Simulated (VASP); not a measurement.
# MgZrH5 (P4/mmm) in VASP: further runs

MgZrH5 is run at these levels: PBE; tasks: single point, relaxation of cell and atoms.

Program: VASP 6.6.1. These are calculated values, not measurements. Logs are shortened: lines on timing, memory, paths and dates and some standing lists are left out, and cuts for length are marked.

## Step 1: The cell of the first run

Symmetry: P4/mmm, No. 123, tetragonal system. The conventional cell has a = 3.517 Å, b = 3.517 Å, c = 4.405 Å, α = 90.00°, β = 90.00°, γ = 90.00°. Within 2.8 Å of Mg (site symmetry 4/mmm) lie 12 H at 2.11 to 2.49 Å. Within 2.7 Å of Zr (site symmetry 4/mmm) lie 10 H at 2.04 to 2.20 Å. H (site symmetry 2mm) has 2 Zr at 2.04 Å and 8 H at 2.07 to 2.49 Å and 2 Mg at 2.11 Å within 2.7 Å. H (site symmetry 4/mmm) has 8 H at 2.11 Å and 2 Zr at 2.20 Å and 4 Mg at 2.49 Å within 2.8 Å.

The cell was generated, and may not be a known phase.

## Step 2: Single point, PBE

The input, INCAR:

```
SYSTEM = MgZrH5
ALGO = Normal
EDIFF = 1E-7
ENCUT = 520
GGA = PE
ISIF = 2
ISMEAR = 0
LASPH = .True.
LCHARG = .False.
LREAL = .False.
LWAVE = .False.
NBANDS = 18
NELM = 100
PREC = Accurate
SIGMA = 0.1
```

The input, KPOINTS:

```
k-points
0
Gamma
  6 6 4
  0 0 0
```

The input, POSCAR:

```
MgZrH5
1.0
    3.5170606617      0.0000000000      0.0000000000
    0.0000000000      3.5170606617      0.0000000000
    0.0000000000      0.0000000000      4.4046411257
Mg Zr H
1 1 5
Direct
    0.5000000000      0.5000000000      0.0000000000
    0.0000000000      0.0000000000      0.5000000000
    0.0000000000      0.5000000000      0.2647079680
    0.0000000000      0.5000000000      0.7352920320
    0.5000000000      0.0000000000      0.2647079680
    0.5000000000      0.0000000000      0.7352920320
    0.0000000000      0.0000000000      0.0000000000
```

Potentials or basis: VASP PAW PBE potentials, release 64 (Mg, Zr_sv, H).

Started as:

```sh
$ cat potpaw_PBE.64/Mg/POTCAR potpaw_PBE.64/Zr_sv/POTCAR potpaw_PBE.64/H/POTCAR > POTCAR
$ mpirun -np 1 vasp_std > vasp.out
```

OUTCAR:

```text
SYSTEM = MgZrH5
   EDIFF = 1E-7
   ENCUT = 520
   GGA = PE
   ISIF = 2
   ISMEAR = 0
   LASPH = .True.
   LREAL = .False.
   NELM = 100
   PREC = Accurate

 ion  position               nearest neighbor table
   1  0.500  0.500  0.000-   3 2.11   4 2.11   5 2.11   6 2.11   5 2.11   6 2.11   3 2.11   4 2.11
                             2 3.32   2 3.32   2 3.32   2 3.32   2 3.32   2 3.32   2 3.32   2 3.32
   2  0.000  0.000  0.500-   3 2.04   4 2.04   5 2.04   6 2.04   3 2.04   4 2.04   5 2.04   6 2.04
                             7 2.20   7 2.20   1 3.32   1 3.32   1 3.32   1 3.32   1 3.32   1 3.32
   3  0.000  0.500  0.265-   2 2.04   2 2.04   1 2.11   1 2.11
   4  0.000  0.500  0.735-   2 2.04   2 2.04   1 2.11   1 2.11
   5  0.500  0.000  0.265-   2 2.04   2 2.04   1 2.11   1 2.11
   6  0.500  0.000  0.735-   2 2.04   2 2.04   1 2.11   1 2.11
   7  0.000  0.000  0.000-   2 2.20   2 2.20

  LATTYP: Found a simple tetragonal cell.
 ALAT       =     3.5170606617
 C/A-ratio  =     1.2523642750

  Lattice vectors:

 A1 = (   3.5170606617,   0.0000000000,   0.0000000000)
 A2 = (   0.0000000000,   3.5170606617,   0.0000000000)
 A3 = (   0.0000000000,   0.0000000000,   4.4046411257)

Analysis of symmetry for initial positions (statically):
=====================================================================
 Subroutine PRICEL returns:
 Original cell was already a primitive cell.

 Routine SETGRP: Setting up the symmetry group for a
 simple tetragonal supercell.

 Subroutine GETGRP returns: Found 16 space group operations
 (whereof 16 operations were pure point group operations)
 out of a pool of 16 trial point group operations.

The static configuration has the point symmetry D_4h.

Analysis of symmetry for dynamics (positions and initial velocities):
=====================================================================
 Subroutine PRICEL returns:
 Original cell was already a primitive cell.

 Routine SETGRP: Setting up the symmetry group for a
 simple tetragonal supercell.

 Subroutine GETGRP returns: Found 16 space group operations
 (whereof 16 operations were pure point group operations)
 out of a pool of 16 trial point group operations.

The dynamic configuration has the point symmetry D_4h.

 Subroutine INISYM returns: Found 16 space group operations
 (whereof 16 operations are pure point group operations),
 and found     1 'primitive' translations

----------------------------------------------------------------------------------------

                                     Primitive cell

  volume of cell :      54.4842

  direct lattice vectors                    reciprocal lattice vectors
     3.517060662  0.000000000  0.000000000     0.284328334  0.000000000  0.000000000
     0.000000000  3.517060662  0.000000000     0.000000000  0.284328334  0.000000000
     0.000000000  0.000000000  4.404641126     0.000000000  0.000000000  0.227033252

  length of vectors
     3.517060662  3.517060662  4.404641126     0.284328334  0.284328334  0.227033252

  position of ions in fractional coordinates (direct lattice)
     0.500000000  0.500000000  0.000000000
     0.000000000  0.000000000  0.500000000
     0.000000000  0.500000000  0.264707968
     0.000000000  0.500000000  0.735292032
     0.500000000  0.000000000  0.264707968
     0.500000000  0.000000000  0.735292032
     0.000000000  0.000000000  0.000000000

  ion indices of the primitive-cell ions
   primitive index   ion index
                 1           1
                 2           2
                 3           3
                 4           4
                 5           5
                 6           6
                 7           7

----------------------------------------------------------------------------------------

 KPOINTS: k-points

Automatic generation of k-mesh.
 Grid dimensions read from file:
 generate k-points for:    6    6    4

 Generating k-lattice:

  Cartesian coordinates                     Fractional coordinates (reciprocal lattice)
     0.047388056  0.000000000  0.000000000     0.166666667  0.000000000  0.000000000
     0.000000000  0.047388056  0.000000000     0.000000000  0.166666667  0.000000000
     0.000000000  0.000000000  0.056758313     0.000000000  0.000000000  0.250000000

  Length of vectors
     0.047388056  0.047388056  0.056758313

  Shift w.r.t. Gamma in fractional coordinates (k-lattice)
     0.000000000  0.000000000  0.000000000

 Subroutine IBZKPT returns following result:
 ===========================================

 Found     30 irreducible k-points:

 Following reciprocal coordinates:
            Coordinates               Weight
  0.000000  0.000000  0.000000      1.000000
  0.166667  0.000000  0.000000      4.000000
  0.333333  0.000000  0.000000      4.000000
  0.500000  0.000000  0.000000      2.000000
  0.166667  0.166667  0.000000      4.000000
  0.333333  0.166667  0.000000      8.000000
[... 16 lines left out ...]
  0.333333  0.000000  0.500000      4.000000
  0.500000  0.000000  0.500000      2.000000
 [... further k-points ...]
   k-points           NKPTS =     30   k-points in BZ     NKDIM =     30   number of bands    NBANDS=     18
   number of dos      NEDOS =    301   number of ions     NIONS =      7
   total plane-waves  NPLWV =  28224
   dimension x,y,z NGX =    28 NGY =   28 NGZ =   36
   dimension x,y,z NGXF=    56 NGYF=   56 NGZF=   72
   ions per type =               1   1   5
   NGX,Y,Z   is equivalent  to a cutoff of  13.24, 13.24, 13.59 a.u.
   NGXF,Y,Z  is equivalent  to a cutoff of  26.47, 26.47, 27.18 a.u.
 SYSTEM =  MgZrH5
   PREC   = accura    normal or accurate (medium, high low for compatibility)
   ISTART =      0    job   : 0-new  1-cont  2-samecut
   ICHARG =      2    charge: 1-file 2-atom 10-const
   ISPIN  =      1    spin polarized calculation?
   LNONCOLLINEAR =      F non collinear calculations
   LSORBIT =      F    spin-orbit coupling
   LASPH  =      T    aspherical Exc in radial PAW
   ENCUT  =  520.0 eV  38.22 Ry    6.18 a.u.   6.54  6.54  8.19*2*pi/ulx,y,z
   NELM   =    100;   NELMIN=  2; NELMDL= -5     # of ELM steps
   EDIFF  = 0.1E-06   stopping-criterion for ELM
   LREAL  =      F    real-space projection
   EDIFFG = 0.1E-05   stopping-criterion for IOM
   NSW    =      0    number of steps for IOM
   IBRION =     -1    ionic relax: 0-MD 1-quasi-New 2-CG
   NFREE  =      0    steps in history (QN), initial steepest desc. (CG)
   ISIF   =      2    stress and relaxation
   ISYM   =      2    0-nonsym 1-usesym 2-fastsym
   POTIM  = 0.5000    time-step for ionic-motion
   TEBEG  =    0.0;   TEEND  =   0.0 temperature during run
   PSTRESS=    0.0 pullay stress
   NELECT =      19.0000    total number of electrons
   NUPDOWN=      -1.0000    fix difference up-down
   EMIN   =  10.00;   EMAX   =-10.00  energy-range for DOS
   EFERMI =   0.00;   METHOD = LEGACY
   ISMEAR =     0;   SIGMA  =   0.10  broadening in eV -4-tet -1-fermi 0-gaus
   EFERMI_NEDOS =   21; number of points for ismear=-14 and -15
   IALGO  =     38    algorithm
   IMIX   =      4    mixing-type and parameters
     AMIX     =   0.40;   BMIX     =  1.00
     AMIX_MAG =   1.60;   BMIX_MAG =  1.00
  volume/ion in A,a.u.               =       7.78        52.53
  Fermi-wavevector in a.u.,A,eV,Ry     =   1.152310  2.177550 18.066061  1.327818
  Thomas-Fermi vector in A             =   2.288962
   LORBIT       =      0    0 simple, 1 ext, 2 COOP (PROOUT), +10 PAW based schemes
   GGA     = PE    functional components
   LHFCALC =     F    Hartree Fock is set to
   AEXX    =    0.0000 exact exchange contribution
   IVDW    =     0    specifies the selected vdW correction
   LEPSILON=     F    determine dielectric tensor
   LRPA    =     F    only Hartree local field effects (RPA)
 non-spin polarized calculation
 Gauss-broadening in eV      SIGMA  =   0.10
  energy-cutoff  :      520.00
  volume of cell :       54.48
 maximum number of plane-waves:      1497
 NGX is ok and might be reduce to    28

 number of electron      19.0000002 magnetization

 Free energy of the ion-electron system (eV)
  ---------------------------------------------------
  ext. energy  EPLUGINS =         0.00000000
  ---------------------------------------------------
  free energy    TOTEN  =       -28.89445182 eV

  energy without entropy =      -28.88550543  energy(sigma->0) =      -28.88997863

 E-fermi :   6.0115     XC(G=0): -10.4227

 val. band max:        5.9848957127   @ k =   0.5000   0.0000   0.5000
 cond. band min:       6.0543991327   @ k =   0.3333   0.1667   0.5000
 fundamental gap:      0.0695034201
 Fermi energy:         6.0114680975

 k-point     1 :       0.0000    0.0000    0.0000
  band No.  band energies     occupation
      1     -43.3543      2.00000
      2     -21.5332      2.00000
      3     -21.2602      2.00000
      4     -21.2602      2.00000
      5      -4.5084      2.00000
      6       0.0669      2.00000
[... 10 lines left out ...]
     17      12.4047      0.00000
     18      14.9406      0.00000

 k-point     2 :       0.1667    0.0000    0.0000
  band No.  band energies     occupation
      1     -43.3498      2.00000
      2     -21.5227      2.00000
      3     -21.3348      2.00000
      4     -21.2554      2.00000
      5      -4.1606      2.00000
      6       0.0900      2.00000
[... 10 lines left out ...]
     17      12.4551      0.00000
     18      15.1922      0.00000

 k-point     3 :       0.3333    0.0000    0.0000
  band No.  band energies     occupation
      1     -43.3408      2.00000
      2     -21.5014      2.00000
      3     -21.4804      2.00000
      4     -21.2457      2.00000
      5      -3.2576      2.00000
      6      -0.2255      2.00000
[... 412 lines left out ...]
 k-point    23 :       0.3333    0.0000    0.5000
  band No.  band energies     occupation
      1     -43.3399      2.00000
      2     -21.5402      2.00000
      3     -21.4764      2.00000
      4     -21.2441      2.00000
      5      -1.9160      2.00000
      6      -0.9287      2.00000
[... 10 lines left out ...]
     17      13.7017      0.00000
     18      16.2408      0.00000

 k-point    24 :       0.5000    0.0000    0.5000
  band No.  band energies     occupation
      1     -43.3354      2.00000
      2     -21.5468      2.00000
      3     -21.5282      2.00000
      4     -21.2393      2.00000
      5      -1.1395      2.00000
      6      -0.6485      2.00000
[... 10 lines left out ...]
     17      13.3883      0.00000
     18      16.9181      0.00000

 [... further k-points ...]

------------------------ aborting loop because EDIFF is reached ----------------------------------------

  FORCE on cell =-STRESS in cart. coord.  units (eV):
  Direction    XX          YY          ZZ          XY          YZ          ZX
  --------------------------------------------------------------------------------------
  -------------------------------------------------------------------------------------
  Total       -0.0095383     -0.0095383     -0.1047760      0.0000000      0.0000000     -0.0000000
  in kB       -0.2804867     -0.2804867     -3.0810731      0.0000000      0.0000000     -0.0000000
  external PRESSURE =      -1.2140155 kB  Pullay stress =       0.0000000 kB

 VOLUME and BASIS-vectors are now :
 -----------------------------------------------------------------------------
  energy-cutoff  :      520.00
  volume of cell :       54.48
      direct lattice vectors                 reciprocal lattice vectors
     3.517060662  0.000000000  0.000000000     0.284328334  0.000000000  0.000000000
     0.000000000  3.517060662  0.000000000     0.000000000  0.284328334  0.000000000
     0.000000000  0.000000000  4.404641126     0.000000000  0.000000000  0.227033252

 POSITION                                       TOTAL-FORCE (eV/Angst)
 -----------------------------------------------------------------------------------
      1.75853      1.75853      0.00000        -0.000000     -0.000000      0.000000
      0.00000      0.00000      2.20232        -0.000000     -0.000000      0.000000
      0.00000      1.75853      1.16594        -0.000000      0.000000     -0.008305
      0.00000      1.75853      3.23870         0.000000      0.000000      0.008305
      1.75853      0.00000      1.16594         0.000000     -0.000000     -0.008305
      1.75853      0.00000      3.23870        -0.000000     -0.000000      0.008305
      0.00000      0.00000      0.00000        -0.000000     -0.000000      0.000000
 -----------------------------------------------------------------------------------
    total drift:                               -0.000000     -0.000000      0.000000

  FREE ENERGIE OF THE ION-ELECTRON SYSTEM (eV)
  ---------------------------------------------------
  free  energy   TOTEN  =       -28.8944518233 eV

  energy  without entropy=      -28.8855054275  energy(sigma->0) =      -28.88997863
```

Run time: 81 s. Hardware: 1 thread of Intel Xeon 8259CL, shared host; peak memory 0.16 GiB.

Results:

| Quantity | Value |
| --- | --- |
| Free energy | -28.8945 eV |
| Pressure | -0.1 GPa |
| Largest force | 0.008 eV/Å |
| Band gap on the k mesh | zero (an odd number of electrons rules out a gap without spin polarisation) |

Forces on the atoms (eV/Å):
```
Mg   0.000  0.000  0.000
Zr   0.000  0.000  0.000
H    0.000  0.000 -0.008
H    0.000  0.000  0.008
H    0.000  0.000 -0.008
H    0.000  0.000  0.008
H    0.000  0.000  0.000
```

Levels at points of the mesh, in eV from the Fermi level:
```tsv
k point	band 6	band 7	band 8	band 9	band 10	band 11	band 12	band 13
(0.00, 0.00, 0.00)	-5.94	-4.31	-4.30	-0.18	1.11	1.11	2.59	4.12
(0.50, 0.00, 0.00)	-6.84	-5.03	-4.01	-2.36	0.70	1.50	3.53	3.56
(0.50, 0.50, 0.00)	-5.68	-5.46	-4.56	-4.56	-3.30	3.27	4.41	4.49
(0.00, 0.00, 0.50)	-8.15	-5.34	-2.23	0.09	0.26	0.26	0.34	2.64
(0.50, 0.00, 0.50)	-6.66	-6.42	-4.88	-0.03	0.80	0.84	0.87	3.79
(0.50, 0.50, 0.50)	-6.30	-3.92	-3.92	-3.92	-2.58	0.71	1.34	3.29
```

Caveat: an odd number of electrons without spin polarisation forces a metal; a magnetic or distorted state may lie lower.

(Part 1 of 2 ends here.)

The gap in the log of VASP goes by the Fermi energy; the results here count the filled bands.